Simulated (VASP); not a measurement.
# Ge (Cmmm) in VASP: a series of runs

The runs below take Ge through single point, with r2SCAN.

Everything below comes from runs of VASP 6.6.1. Logs are shortened: lines on timing, memory, paths and dates and some standing lists are left out, and cuts for length are marked.

## 1. The cell of the first run

The structure is orthorhombic, space group Cmmm (No. 65). Conventional cell: a = 2.934 Å, b = 5.461 Å, c = 2.631 Å, α = 90.00°, β = 90.00°, γ = 90.00°. Within 3.5 Å of Ge (site symmetry mmm) lie 8 Ge at 2.63 to 3.10 Å.

## 2. Single point, r2SCAN (strain +0.050 along x and y, -0.025 along z)

Input file POSCAR:

```
Ge
1.0
    1.4670064500     -2.7305418000      0.0000000000
    1.4670064500      2.7305418000      0.0000000000
    0.0000000000      0.0000000000      2.6307752250
Ge
1
Direct
    0.5000000000      0.5000000000      0.0000000000
```

Input file INCAR.step1:

```
SYSTEM = Ge
PREC = Accurate
ENCUT = 520
ISMEAR = 0
SIGMA = 0.15
LREAL = .False.
LASPH = .True.
NELM = 60
NBANDS = 13
GGA = PE
ALGO = Normal
EDIFF = 1E-4
LWAVE = .True.
LCHARG = .False.
```

Input file INCAR.step2:

```
SYSTEM = Ge
PREC = Accurate
ENCUT = 520
EDIFF = 1E-6
ISMEAR = 0
SIGMA = 0.15
LREAL = .False.
LASPH = .True.
NELM = 60
ALGO = Normal
ISIF = 2
LWAVE = .False.
LCHARG = .True.
METAGGA = R2SCAN
LMIXTAU = .True.
LELF = .True.
LVHAR = .True.
NBANDS = 13
ISTART = 1
```

Input file KPOINTS:

```
regular mesh
0
Gamma
  20 20 18
  0 0 0
```

Potentials or basis: VASP PAW PBE potentials, release 64 (Ge_d).

Run with:

```
cat potpaw_PBE.64/Ge_d/POTCAR > POTCAR
cp INCAR.step1 INCAR
mpirun -np 1 vasp_std > vasp.out
cp INCAR.step2 INCAR
mpirun -np 1 vasp_std > vasp.out
```

OUTCAR:

```text
SYSTEM = Ge
   PREC = Accurate
   ENCUT = 520
   EDIFF = 1E-6
   ISMEAR = 0
   LREAL = .False.
   LASPH = .True.
   NELM = 60
   ISIF = 2
   METAGGA = R2SCAN
   ISTART = 1

 ion  position               nearest neighbor table
   1  0.500  0.500  0.000-

  LATTYP: Found a base centered orthorhombic cell.
 ALAT       =     2.9340129000
 B/A-ratio  =     1.8613018368
 C/A-ratio  =     0.8966474636

  Lattice vectors:

 A1 = (   1.4670064500,  -2.7305418000,   0.0000000000)
 A2 = (   1.4670064500,   2.7305418000,   0.0000000000)
 A3 = (   0.0000000000,   0.0000000000,   2.6307752250)

Analysis of symmetry for initial positions (statically):
=====================================================================
 Subroutine PRICEL returns:
 Original cell was already a primitive cell.

 Routine SETGRP: Setting up the symmetry group for a
 base centered orthorhombic supercell.

 Subroutine GETGRP returns: Found  8 space group operations
 (whereof  8 operations were pure point group operations)
 out of a pool of  8 trial point group operations.

The static configuration has the point symmetry D_2h.

Analysis of symmetry for dynamics (positions and initial velocities):
=====================================================================
 Subroutine PRICEL returns:
 Original cell was already a primitive cell.

 Routine SETGRP: Setting up the symmetry group for a
 base centered orthorhombic supercell.

 Subroutine GETGRP returns: Found  8 space group operations
 (whereof  8 operations were pure point group operations)
 out of a pool of  8 trial point group operations.

The dynamic configuration has the point symmetry D_2h.

 Subroutine INISYM returns: Found  8 space group operations
 (whereof  8 operations are pure point group operations),
 and found     1 'primitive' translations

----------------------------------------------------------------------------------------

                                     Primitive cell

  volume of cell :      21.0763

  direct lattice vectors                    reciprocal lattice vectors
     1.467006450 -2.730541800  0.000000000     0.340830131 -0.183113842  0.000000000
     1.467006450  2.730541800  0.000000000     0.340830131  0.183113842  0.000000000
     0.000000000  0.000000000  2.630775225     0.000000000  0.000000000  0.380116093

  length of vectors
     3.099671990  3.099671990  2.630775225     0.386905489  0.386905489  0.380116093

  position of ions in fractional coordinates (direct lattice)
     0.500000000  0.500000000  0.000000000

  ion indices of the primitive-cell ions
   primitive index   ion index
                 1           1

----------------------------------------------------------------------------------------

 KPOINTS: regular mesh

Automatic generation of k-mesh.
 Grid dimensions read from file:
 generate k-points for:   20   20   18

 Generating k-lattice:

  Cartesian coordinates                     Fractional coordinates (reciprocal lattice)
     0.017041507 -0.009155692  0.000000000     0.050000000  0.000000000  0.000000000
     0.017041507  0.009155692  0.000000000     0.000000000  0.050000000  0.000000000
     0.000000000  0.000000000  0.021117561     0.000000000  0.000000000  0.055555556

  Length of vectors
     0.019345274  0.019345274  0.021117561

  Shift w.r.t. Gamma in fractional coordinates (k-lattice)
     0.000000000  0.000000000  0.000000000

 Subroutine IBZKPT returns following result:
 ===========================================

 Found   1110 irreducible k-points:

 Following reciprocal coordinates:
            Coordinates               Weight
  0.000000  0.000000  0.000000      1.000000
  0.050000  0.000000  0.000000      4.000000
  0.100000  0.000000  0.000000      4.000000
  0.150000  0.000000  0.000000      4.000000
  0.200000  0.000000  0.000000      4.000000
  0.250000  0.000000  0.000000      4.000000
[... 16 lines left out ...]
 -0.400000  0.050000  0.000000      4.000000
 -0.350000  0.050000  0.000000      4.000000
 [... further k-points ...]
   k-points           NKPTS =   1110   k-points in BZ     NKDIM =   1110   number of bands    NBANDS=     13
   number of dos      NEDOS =    301   number of ions     NIONS =      1
   total plane-waves  NPLWV =  11520
   dimension x,y,z NGX =    24 NGY =   24 NGZ =   20
   dimension x,y,z NGXF=    48 NGYF=   48 NGZF=   40
   ions per type =               1
   NGX,Y,Z   is equivalent  to a cutoff of  12.87, 12.87, 12.64 a.u.
   NGXF,Y,Z  is equivalent  to a cutoff of  25.74, 25.74, 25.28 a.u.
 SYSTEM =  Ge
   PREC   = accura    normal or accurate (medium, high low for compatibility)
   ISTART =      1    job   : 0-new  1-cont  2-samecut
   ICHARG =      0    charge: 1-file 2-atom 10-const
   ISPIN  =      1    spin polarized calculation?
   LNONCOLLINEAR =      F non collinear calculations
   LSORBIT =      F    spin-orbit coupling
   LASPH  =      T    aspherical Exc in radial PAW
   ENCUT  =  520.0 eV  38.22 Ry    6.18 a.u.   5.76  5.76  4.89*2*pi/ulx,y,z
   NELM   =     60;   NELMIN=  2; NELMDL=  0     # of ELM steps
   EDIFF  = 0.1E-05   stopping-criterion for ELM
   LREAL  =      F    real-space projection
   EDIFFG = 0.1E-04   stopping-criterion for IOM
   NSW    =      0    number of steps for IOM
   IBRION =     -1    ionic relax: 0-MD 1-quasi-New 2-CG
   NFREE  =      0    steps in history (QN), initial steepest desc. (CG)
   ISIF   =      2    stress and relaxation
   ISYM   =      2    0-nonsym 1-usesym 2-fastsym
   POTIM  = 0.5000    time-step for ionic-motion
   TEBEG  =    0.0;   TEEND  =   0.0 temperature during run
   PSTRESS=    0.0 pullay stress
   NELECT =      14.0000    total number of electrons
   NUPDOWN=      -1.0000    fix difference up-down
   EMIN   =  10.00;   EMAX   =-10.00  energy-range for DOS
   EFERMI =   0.00;   METHOD = LEGACY
   ISMEAR =     0;   SIGMA  =   0.15  broadening in eV -4-tet -1-fermi 0-gaus
   EFERMI_NEDOS =   21; number of points for ismear=-14 and -15
   IALGO  =     38    algorithm
   IMIX   =      4    mixing-type and parameters
     AMIX     =   0.40;   BMIX     =  1.00
     AMIX_MAG =   1.60;   BMIX_MAG =  1.00
  volume/ion in A,a.u.               =      21.08       142.23
  Fermi-wavevector in a.u.,A,eV,Ry     =   1.428409  2.699302 27.760687  2.040353
  Thomas-Fermi vector in A             =   2.548474
   LORBIT       =      0    0 simple, 1 ext, 2 COOP (PROOUT), +10 PAW based schemes
   METAGGA = R2SCAN    functional components
   LHFCALC =     F    Hartree Fock is set to
   AEXX    =    0.0000 exact exchange contribution
   IVDW    =     0    specifies the selected vdW correction
   LEPSILON=     F    determine dielectric tensor
   LRPA    =     F    only Hartree local field effects (RPA)
 non-spin polarized calculation
 Gauss-broadening in eV      SIGMA  =   0.15
  energy-cutoff  :      520.00
  volume of cell :       21.08
 maximum number of plane-waves:       584
   NGX = 11   NGY = 11   NGZ =  9

 number of electron      14.0000006 magnetization

 Free energy of the ion-electron system (eV)
  ---------------------------------------------------
  ext. energy  EPLUGINS =         0.00000000
  ---------------------------------------------------
  free energy    TOTEN  =       -13.40199828 eV

  energy without entropy =      -13.39647022  energy(sigma->0) =      -13.39923425

 E-fermi :   5.3892     XC(G=0): -11.6674

 val. band max:        5.3876856908   @ k =   0.3000   0.2000   0.4444
 cond. band min:       5.3905000586   @ k =   0.4000   0.3500   0.3889
 fundamental gap:      0.0028143679
 Fermi energy:         5.3892186253

 k-point     1 :       0.0000    0.0000    0.0000
  band No.  band energies     occupation
      1     -20.1347      2.00000
      2     -20.0359      2.00000
      3     -19.9996      2.00000
      4     -19.8955      2.00000
      5     -19.8780      2.00000
      6      -7.5691      2.00000
      7      11.2946      0.00000
      8      12.6314      0.00000
      9      13.9232      0.00000
     10      15.9771      0.00000
     11      17.8071      0.00000
     12      19.7458      0.00000
     13      20.3430      0.00000

 k-point     2 :       0.0500    0.0000    0.0000
  band No.  band energies     occupation
      1     -20.1336      2.00000
      2     -20.0339      2.00000
      3     -19.9998      2.00000
      4     -19.8957      2.00000
      5     -19.8788      2.00000
      6      -7.5126      2.00000
      7      11.0779      0.00000
      8      12.1080      0.00000
      9      13.9763      0.00000
     10      16.2369      0.00000
     11      17.9847      0.00000
     12      18.8705      0.00000
     13      20.5491      0.00000

 k-point     3 :       0.1000    0.0000    0.0000
  band No.  band energies     occupation
      1     -20.1306      2.00000
      2     -20.0282      2.00000
      3     -20.0002      2.00000
      4     -19.8964      2.00000
      5     -19.8810      2.00000
      6      -7.3434      2.00000
      7      10.3181      0.00000
      8      11.1638      0.00000
      9      14.1343      0.00000
     10      16.3456      0.00000
     11      17.8793      0.00000
     12      19.0151      0.00000
     13      21.2216      0.00000
[... 305 lines left out ...]
 k-point    23 :      -0.4000    0.0500    0.0000
  band No.  band energies     occupation
      1     -20.1067      2.00000
      2     -20.0174      2.00000
      3     -19.9491      2.00000
      4     -19.9102      2.00000
      5     -19.8974      2.00000
      6      -4.5480      2.00000
      7       2.3163      2.00000
      8       7.7827      0.00000
      9      13.6203      0.00000
     10      16.4463      0.00000
     11      21.4051      0.00000
     12      25.8303      0.00000
     13      26.2127      0.00000

 k-point    24 :      -0.3500    0.0500    0.0000
  band No.  band energies     occupation
      1     -20.1095      2.00000
      2     -20.0173      2.00000
      3     -19.9610      2.00000
      4     -19.9072      2.00000
      5     -19.8951      2.00000
      6      -5.2526      2.00000
      7       3.6626      2.00000
      8       8.0618      0.00000
      9      14.0571      0.00000
     10      15.9298      0.00000
     11      20.6520      0.00000
     12      25.7598      0.00000
     13      26.2186      0.00000

 [... further k-points ...]

------------------------ aborting loop because EDIFF is reached ----------------------------------------

  FORCE on cell =-STRESS in cart. coord.  units (eV):
  Direction    XX          YY          ZZ          XY          YZ          ZX
  --------------------------------------------------------------------------------------
  -------------------------------------------------------------------------------------
  Total       -1.2052709     -1.2791943     -0.0187124      0.0000000      0.0000000      0.0000000
  in kB      -91.6221881    -97.2416909     -1.4224766      0.0000000      0.0000000      0.0000000
  external PRESSURE =     -63.4287852 kB  Pullay stress =       0.0000000 kB

 VOLUME and BASIS-vectors are now :
 -----------------------------------------------------------------------------
  energy-cutoff  :      520.00
  volume of cell :       21.08
      direct lattice vectors                 reciprocal lattice vectors
     1.467006450 -2.730541800  0.000000000     0.340830131 -0.183113842  0.000000000
     1.467006450  2.730541800  0.000000000     0.340830131  0.183113842  0.000000000
     0.000000000  0.000000000  2.630775225     0.000000000  0.000000000  0.380116093

 POSITION                                       TOTAL-FORCE (eV/Angst)
 -----------------------------------------------------------------------------------
      1.46701      0.00000      0.00000        -0.000000      0.000000      0.000000
 -----------------------------------------------------------------------------------
    total drift:                               -0.000000     -0.000000     -0.000000

  FREE ENERGIE OF THE ION-ELECTRON SYSTEM (eV)
  ---------------------------------------------------
  free  energy   TOTEN  =       -13.4019982847 eV

  energy  without entropy=      -13.3964702193  energy(sigma->0) =      -13.39923425
```

It took 12 min on 1 thread of Intel Xeon 8259CL, shared host; peak memory 0.38 GiB.

Results:

```
Free energy            : -13.4020 eV
Pressure               : -6.3 GPa
Band gap on the k mesh : zero (bands 7 and 8 overlap by 8.88 eV)
```

Levels at points of the mesh, in eV from the Fermi level:
```
           k point  band 4  band 5  band 6  band 7  band 8  band 9  band 10  band 11
(0.00, 0.00, 0.00)  -25.28  -25.27  -12.96    5.91    7.24    8.53    10.59    12.42
(0.50, 0.00, 0.00)  -25.30  -25.29   -8.59   -5.20    2.69    7.09    11.82    17.91
(0.50, 0.50, 0.00)  -25.31  -25.27   -9.36   -5.36    4.32    8.60    11.23    17.22
(0.00, 0.00, 0.50)  -25.36  -25.26   -8.50   -5.51    9.34   10.67    15.65    15.97
(0.50, 0.00, 0.50)  -25.32  -25.19   -3.63   -2.18   -1.65    4.31     6.14    11.72
(0.50, 0.50, 0.50)  -25.32  -25.20   -4.51   -2.73   -1.76    4.00     7.78    13.38
```

Caveat: the cell differs from its parent crystal (strain +0.050 along x and y, -0.025 along z); the stress differs along the axes, from -10 to -0 GPa; the PAW data sets were made with another functional, which shifts forces and pressure a little.

## 3. Single point, r2SCAN (strain +0.050 along x and y, +0.000 along z)

POSCAR: that of step 2 with these lines changed.

```diff
@@ -4,3 +4,3 @@
     1.4670064500      2.7305418000      0.0000000000
-    0.0000000000      0.0000000000      2.6307752250
+    0.0000000000      0.0000000000      2.6982310000
 Ge
```

Input file INCAR.step1:

```
SYSTEM = Ge
PREC = Accurate
ENCUT = 520
ISMEAR = 0
SIGMA = 0.15
LREAL = .FALSE.
LASPH = .TRUE.
NELM = 60
NBANDS = 13
GGA = PE
ALGO = Normal
EDIFF = 1E-4
LWAVE = .TRUE.
LCHARG = .FALSE.
```

Input file INCAR.step2:

```
SYSTEM = Ge
PREC = Accurate
ENCUT = 520
EDIFF = 1E-6
ISMEAR = 0
SIGMA = 0.15
LREAL = .FALSE.
LASPH = .TRUE.
NELM = 60
ALGO = Normal
ISIF = 2
LWAVE = .FALSE.
LCHARG = .FALSE.
METAGGA = R2SCAN
LMIXTAU = .TRUE.
NBANDS = 13
ISTART = 1
```

Input file KPOINTS:

```
Automatic mesh
0
G
  20 20 18
  0 0 0
```

Potentials or basis: VASP PAW PBE potentials, release 64 (Ge_d).

Run with:

```
cat potpaw_PBE.64/Ge_d/POTCAR > POTCAR
cp INCAR.step1 INCAR
mpirun -np 1 vasp_std > vasp.out
cp INCAR.step2 INCAR
mpirun -np 1 vasp_std > vasp.out
```

Wall time 13 min (1 thread of Intel Xeon 8259CL, shared host); peak memory 0.38 GiB.

The run converged. Its results:

* Free energy: -13.3950 eV
* Pressure: -7.7 GPa
* Band gap on the k mesh: zero (bands 7 and 8 overlap by 8.91 eV)

Stress tensor (GPa, compression positive):
```
-9.36  0.00  0.00
 0.00 -9.65  0.00
 0.00  0.00 -4.06
```

Levels at points of the mesh, in eV from the Fermi level:
| k point | band 4 | band 5 | band 6 | band 7 | band 8 | band 9 | band 10 | band 11 |
| --- | --- | --- | --- | --- | --- | --- | --- | --- |
| (0.00, 0.00, 0.00) | -25.25 | -25.24 | -12.72 | 6.14 | 7.48 | 7.70 | 10.55 | 12.40 |
| (0.50, 0.00, 0.00) | -25.27 | -25.26 | -8.32 | -5.01 | 2.91 | 7.28 | 10.99 | 17.16 |
| (0.50, 0.50, 0.00) | -25.28 | -25.24 | -9.10 | -5.17 | 4.54 | 8.80 | 10.40 | 16.46 |
| (0.00, 0.00, 0.50) | -25.31 | -25.24 | -8.69 | -5.32 | 9.20 | 10.53 | 15.80 | 15.81 |
| (0.50, 0.00, 0.50) | -25.28 | -25.17 | -3.85 | -1.92 | -1.79 | 4.34 | 6.01 | 11.54 |
| (0.50, 0.50, 0.50) | -25.28 | -25.19 | -4.73 | -2.48 | -1.90 | 4.03 | 7.64 | 13.19 |

Caveat: the cell differs from its parent crystal (strain +0.050 along x and y, +0.000 along z); the stress differs along the axes, from -10 to -4 GPa; the PAW data sets were made with another functional, which shifts forces and pressure a little.
